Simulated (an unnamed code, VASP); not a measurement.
**One calculation of Ga, two programs**

```
Ga
1.0
     2.58112    0.00000    0.00000
    -1.29056    2.23532    0.00000
     0.00000    0.00000    4.18142
Ga
2
Direct
  0.33333 0.66667 0.25000
  0.66667 0.33333 0.75000
```

Alike in both runs: task relaxation of cell and atoms; functional PBE; k mesh 18 × 18 × 10; occupations fermi-dirac, width 0.05 eV; no spin polarisation.

|  | VASP | unnamed code |
| --- | --- | --- |
| version | VASP 6.6.1 | unnamed code |
| potentials or method | VASP PAW PBE potentials, release 64 (Ga_d) | PAW with the unnamed code's earlier generated frozen-core files (soft_1), scalar-relativistic |
| plane-wave cutoff (eV) | 600 | 420 |
| valence electrons in the cell | 26 | 26 |

```tsv
	VASP	unnamed code	unnamed code less VASP
relaxed volume (Å³/atom)	19.03	19.10	+0.074
relaxed cell length with the largest relative difference (Å)	4.858	4.868	+0.0098
```

Noted on VASP's run: the volume moved by over 15 %.

Time and hardware:

- unnamed code: 65 s of wall time on 1 thread of an Arm Neoverse V1, started by `dft run input.yaml --threads 1 --pin off --max-ram 2048MiB --backend cpu --events-out ev --progress --plain --runs-dir out`.

Each time is that of a single run on a host shared with other jobs, which can slow it. The unnamed code's time covers its whole relaxation, of 10 steps. The unnamed code was a development build. These times show the scale of the cost.
